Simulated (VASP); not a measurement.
# B (I4_132) in VASP: relaxation of cell and atoms with PBE

Aim: the relaxation of cell and atoms of B with PBE.

All numbers are computed with VASP 6.6.1; they aren't measurements. Logs are shortened: lines on timing, memory, paths and dates and some standing lists are left out, and cuts for length are marked.

## Step 1: The cell of the first run

The structure is cubic, space group I4_132 (No. 214). The conventional cell has a = 5.487 Å, b = 5.487 Å, c = 5.487 Å, α = 90.00°, β = 90.00°, γ = 90.00°. B (site symmetry 222) has 4 B at 1.68 Å within 2.2 Å.

The cell was generated, and may not be a known phase.

## Step 2: Relaxation of cell and atoms, PBE

File INCAR:

```
ALGO = Normal
EDIFF = 1E-7
EDIFFG = -0.01
ENCUT = 500
GGA = PE
GGA_COMPAT = F
IBRION = 2
ISIF = 3
ISMEAR = 0
LASPH = T
LCHARG = F
LREAL = F
LWAVE = F
NELM = 120
NELMIN = 4
NSW = 100
PREC = Accurate
SIGMA = 0.1
```

File KPOINTS:

```
k-points
0
Gamma
  10 10 10
```

File POSCAR:

```
B
1.0
   -2.7434285100      2.7434285100      2.7434285100
    2.7434285100     -2.7434285100      2.7434285100
    2.7434285100      2.7434285100     -2.7434285100
B
6
Direct
    0.6250000000      0.2500000000      0.8750000000
    0.8750000000      0.6250000000      0.2500000000
    0.7500000000      0.6250000000      0.8750000000
    0.2500000000      0.8750000000      0.6250000000
    0.8750000000      0.7500000000      0.6250000000
    0.6250000000      0.8750000000      0.7500000000
```

Potentials or basis: VASP PAW PBE potentials, release 64 (B).

On the command line:

```console
> cat potpaw_PBE.64/B/POTCAR > POTCAR
> mpirun -np 1 vasp_std > vasp.out
```

OUTCAR:

```text
EDIFF = 1E-7
   EDIFFG = -0.01
   ENCUT = 500
   GGA = PE
   IBRION = 2
   ISIF = 3
   ISMEAR = 0
   LASPH = T
   LREAL = F
   NELM = 120
   NELMIN = 4
   NSW = 100
   PREC = Accurate

 ion  position               nearest neighbor table
   1  0.625  0.250  0.875-   2 1.68   3 1.68   4 1.68   6 1.68
   2  0.875  0.625  0.250-   1 1.68   3 1.68   4 1.68   5 1.68
   3  0.750  0.625  0.875-   1 1.68   2 1.68   5 1.68   6 1.68
   4  0.250  0.875  0.625-   1 1.68   2 1.68   5 1.68   6 1.68
   5  0.875  0.750  0.625-   2 1.68   3 1.68   4 1.68   6 1.68
   6  0.625  0.875  0.750-   1 1.68   3 1.68   4 1.68   5 1.68

  LATTYP: Found a body centered cubic cell.
 ALAT       =     5.4868570200

  Lattice vectors:

 A1 = (  -2.7434285100,   2.7434285100,   2.7434285100)
 A2 = (   2.7434285100,  -2.7434285100,   2.7434285100)
 A3 = (   2.7434285100,   2.7434285100,  -2.7434285100)

Analysis of symmetry for initial positions (statically):
=====================================================================
 Subroutine PRICEL returns:
 Original cell was already a primitive cell.

 Routine SETGRP: Setting up the symmetry group for a
 body centered cubic supercell.

 Subroutine GETGRP returns: Found 24 space group operations
 (whereof  3 operations were pure point group operations)
 out of a pool of 48 trial point group operations.

The static configuration has the point symmetry C_3 .
 The point group associated with its full space group is O   .

Analysis of symmetry for dynamics (positions and initial velocities):
=====================================================================
 Subroutine PRICEL returns:
 Original cell was already a primitive cell.

 Routine SETGRP: Setting up the symmetry group for a
 body centered cubic supercell.

 Subroutine GETGRP returns: Found 24 space group operations
 (whereof  3 operations were pure point group operations)
 out of a pool of 48 trial point group operations.

The dynamic configuration has the point symmetry C_3 .
 The point group associated with its full space group is O   .

 Subroutine INISYM returns: Found 24 space group operations
 (whereof  3 operations are pure point group operations),
 and found     1 'primitive' translations

----------------------------------------------------------------------------------------

                                     Primitive cell

  volume of cell :      82.5926

  direct lattice vectors                    reciprocal lattice vectors
    -2.743428510  2.743428510  2.743428510     0.000000000  0.182253701  0.182253701
     2.743428510 -2.743428510  2.743428510     0.182253701  0.000000000  0.182253701
     2.743428510  2.743428510 -2.743428510     0.182253701  0.182253701  0.000000000

  length of vectors
     4.751757566  4.751757566  4.751757566     0.257745656  0.257745656  0.257745656

  position of ions in fractional coordinates (direct lattice)
     0.625000000  0.250000000  0.875000000
     0.875000000  0.625000000  0.250000000
     0.750000000  0.625000000  0.875000000
     0.250000000  0.875000000  0.625000000
     0.875000000  0.750000000  0.625000000
     0.625000000  0.875000000  0.750000000

  ion indices of the primitive-cell ions
   primitive index   ion index
                 1           1
                 2           2
                 3           3
                 4           4
                 5           5
                 6           6

----------------------------------------------------------------------------------------

 KPOINTS: k-points

Automatic generation of k-mesh.
 Grid dimensions read from file:
 generate k-points for:   10   10   10

 Generating k-lattice:

  Cartesian coordinates                     Fractional coordinates (reciprocal lattice)
     0.000000000  0.018225370  0.018225370     0.100000000  0.000000000  0.000000000
     0.018225370  0.000000000  0.018225370     0.000000000  0.100000000  0.000000000
     0.018225370  0.018225370  0.000000000     0.000000000  0.000000000  0.100000000

  Length of vectors
     0.025774566  0.025774566  0.025774566

  Shift w.r.t. Gamma in fractional coordinates (k-lattice)
     0.000000000  0.000000000  0.000000000

 Subroutine IBZKPT returns following result:
 ===========================================

 Found     47 irreducible k-points:

 Following reciprocal coordinates:
            Coordinates               Weight
  0.000000  0.000000  0.000000      1.000000
  0.100000  0.000000  0.000000     12.000000
  0.200000  0.000000  0.000000     12.000000
  0.300000  0.000000  0.000000     12.000000
  0.400000  0.000000  0.000000     12.000000
  0.500000  0.000000  0.000000      6.000000
[... 16 lines left out ...]
  0.300000  0.300000  0.100000      8.000000
 -0.300000  0.300000  0.100000     24.000000
 [... further k-points ...]
   k-points           NKPTS =     47   k-points in BZ     NKDIM =     47   number of bands    NBANDS=     13
   number of dos      NEDOS =    301   number of ions     NIONS =      6
   total plane-waves  NPLWV =  46656
   dimension x,y,z NGX =    36 NGY =   36 NGZ =   36
   dimension x,y,z NGXF=    72 NGYF=   72 NGZF=   72
   ions per type =               6
   NGX,Y,Z   is equivalent  to a cutoff of  12.60, 12.60, 12.60 a.u.
   NGXF,Y,Z  is equivalent  to a cutoff of  25.19, 25.19, 25.19 a.u.
 SYSTEM =  unknown system
   PREC   = accura    normal or accurate (medium, high low for compatibility)
   ISTART =      0    job   : 0-new  1-cont  2-samecut
   ICHARG =      2    charge: 1-file 2-atom 10-const
   ISPIN  =      1    spin polarized calculation?
   LNONCOLLINEAR =      F non collinear calculations
   LSORBIT =      F    spin-orbit coupling
   LASPH  =      T    aspherical Exc in radial PAW
   ENCUT  =  500.0 eV  36.75 Ry    6.06 a.u.   8.66  8.66  8.66*2*pi/ulx,y,z
   NELM   =    120;   NELMIN=  4; NELMDL= -5     # of ELM steps
   EDIFF  = 0.1E-06   stopping-criterion for ELM
   LREAL  =      F    real-space projection
   EDIFFG = -.1E-01   stopping-criterion for IOM
   NSW    =    100    number of steps for IOM
   IBRION =      2    ionic relax: 0-MD 1-quasi-New 2-CG
   NFREE  =      1    steps in history (QN), initial steepest desc. (CG)
   ISIF   =      3    stress and relaxation
   ISYM   =      2    0-nonsym 1-usesym 2-fastsym
   POTIM  = 0.5000    time-step for ionic-motion
   TEBEG  =    0.0;   TEEND  =   0.0 temperature during run
   PSTRESS=    0.0 pullay stress
   NELECT =      18.0000    total number of electrons
   NUPDOWN=      -1.0000    fix difference up-down
   EMIN   =  10.00;   EMAX   =-10.00  energy-range for DOS
   EFERMI =   0.00;   METHOD = LEGACY
   ISMEAR =     0;   SIGMA  =   0.10  broadening in eV -4-tet -1-fermi 0-gaus
   EFERMI_NEDOS =   21; number of points for ismear=-14 and -15
   IALGO  =     38    algorithm
   IMIX   =      4    mixing-type and parameters
     AMIX     =   0.40;   BMIX     =  1.00
     AMIX_MAG =   1.60;   BMIX_MAG =  1.00
  volume/ion in A,a.u.               =      13.77        92.89
  Fermi-wavevector in a.u.,A,eV,Ry     =   0.985187  1.861734 13.205726  0.970593
  Thomas-Fermi vector in A             =   2.116475
   LORBIT       =      0    0 simple, 1 ext, 2 COOP (PROOUT), +10 PAW based schemes
   GGA     = PE    functional components
   LHFCALC =     F    Hartree Fock is set to
   AEXX    =    0.0000 exact exchange contribution
   IVDW    =     0    specifies the selected vdW correction
   LEPSILON=     F    determine dielectric tensor
   LRPA    =     F    only Hartree local field effects (RPA)
 conjugate gradient relaxation of ions
 non-spin polarized calculation
 Gauss-broadening in eV      SIGMA  =   0.10
  energy-cutoff  :      500.00
  volume of cell :       82.59
 maximum number of plane-waves:      2123
   NGX = 17   NGY = 17   NGZ = 17

--------------------------------------- Ionic step        1  -------------------------------------------

 number of electron      17.9999999 magnetization

 Free energy of the ion-electron system (eV)
  ---------------------------------------------------
  ext. energy  EPLUGINS =         0.00000000
  ---------------------------------------------------
  free energy    TOTEN  =       -35.06086397 eV

  energy without entropy =      -35.05250064  energy(sigma->0) =      -35.05668230

------------------------ aborting loop because EDIFF is reached ----------------------------------------

  FORCE on cell =-STRESS in cart. coord.  units (eV):
  Direction    XX          YY          ZZ          XY          YZ          ZX
  --------------------------------------------------------------------------------------
  -------------------------------------------------------------------------------------
  Total       -1.7433221     -1.7433221     -1.7433221     -0.0000000     -0.0000000      0.0000000
  in kB      -33.8179496    -33.8179496    -33.8179496     -0.0000000     -0.0000000      0.0000000
  external PRESSURE =     -33.8179496 kB  Pullay stress =       0.0000000 kB
[... 65 lines left out ...]
  energy  without entropy=      -35.0794779928  energy(sigma->0) =      -35.08351659

--------------------------------------- Ionic step        3  -------------------------------------------

 number of electron      18.0000000 magnetization

 Free energy of the ion-electron system (eV)
  ---------------------------------------------------
  ext. energy  EPLUGINS =         0.00000000
  ---------------------------------------------------
  free energy    TOTEN  =       -35.08992297 eV

  energy without entropy =      -35.08177700  energy(sigma->0) =      -35.08584999

 E-fermi :   0.3183     XC(G=0):  -8.3295

 val. band max:        0.3010840438   @ k =  -0.3000   0.4000   0.2000
 cond. band min:       0.3268395708   @ k =   0.4000   0.1000   0.1000
 fundamental gap:      0.0257555270
 Fermi energy:         0.3183379585

 k-point     1 :       0.0000    0.0000    0.0000
  band No.  band energies     occupation
      1     -11.7602      2.00000
      2      -7.7925      2.00000
      3      -7.7925      2.00000
      4      -7.7925      2.00000
      5      -2.2968      2.00000
      6      -2.2968      2.00000
      7      -2.1132      2.00000
      8      -2.1132      2.00000
      9      -2.1132      2.00000
     10       1.9785      0.00000
     11       1.9785      0.00000
     12       1.9785      0.00000
     13       5.9393      0.00000
[... 353 lines left out ...]
 k-point    24 :      -0.3000    0.3000    0.1000
  band No.  band energies     occupation
      1     -11.2898      2.00000
      2      -9.2397      2.00000
      3      -8.0892      2.00000
      4      -6.7924      2.00000
      5      -3.5080      2.00000
      6      -2.5777      2.00000
      7      -2.1297      2.00000
      8      -1.3049      2.00000
      9      -0.1620      2.00000
     10       0.6177      0.00002
     11       2.0707      0.00000
     12       3.4051      0.00000
     13       6.1030      0.00000

 [... further k-points ...]
[... 5 lines left out ...]
  --------------------------------------------------------------------------------------
  -------------------------------------------------------------------------------------
  Total        0.0036257      0.0036257      0.0036257      0.0000000      0.0000000     -0.0000000
  in kB        0.0726981      0.0726981      0.0726981      0.0000000      0.0000000     -0.0000000
  external PRESSURE =       0.0726981 kB  Pullay stress =       0.0000000 kB
[... 21 lines left out ...]
  FREE ENERGIE OF THE ION-ELECTRON SYSTEM (eV)
  ---------------------------------------------------
  free  energy   TOTEN  =       -35.0899229732 eV

  energy  without entropy=      -35.0817769995  energy(sigma->0) =      -35.08584999

 reached required accuracy - stopping structural energy minimisation
```

Run time: 99 s. Hardware: 1 thread of Intel Xeon 8481C, shared host; peak memory 0.21 GiB.

Results:

- Free energy: -35.0899 eV
- Relaxed volume: 13.32 Å³/atom
- Relaxed cell: a = 4.700 Å, b = 4.700 Å, c = 4.700 Å, α = 109.47°, β = 109.47°, γ = 109.47°
- Space group after relaxing (to 0.1 Å): I4_132 (No. 214)
- Energy gained by relaxing: 4.8 meV/atom
- Ionic steps: 3
- Pressure after relaxing: 0.0 GPa
- Band gap on the k mesh: zero (bands 9 and 10 overlap by 0.80 eV)

The path:
```
step  energy change (eV)  largest force (eV/Å)  pressure (GPa)  volume (Å³)
   1              0.0000                0.0000           -3.38        82.59
   2             -0.0267                0.0000            1.03        79.17
   3             -0.0291                0.0000            0.01        79.91
```

Final structure:
```
CELL_PARAMETERS angstrom
-2.71336 2.71336 2.71336
2.71336 -2.71336 2.71336
2.71336 2.71336 -2.71336
ATOMIC_POSITIONS crystal
B 0.62500 0.25000 0.87500
B 0.87500 0.62500 0.25000
B 0.75000 0.62500 0.87500
B 0.25000 0.87500 0.62500
B 0.87500 0.75000 0.62500
B 0.62500 0.87500 0.75000
```

The gap in the log of VASP goes by the Fermi energy; the results here count the filled bands.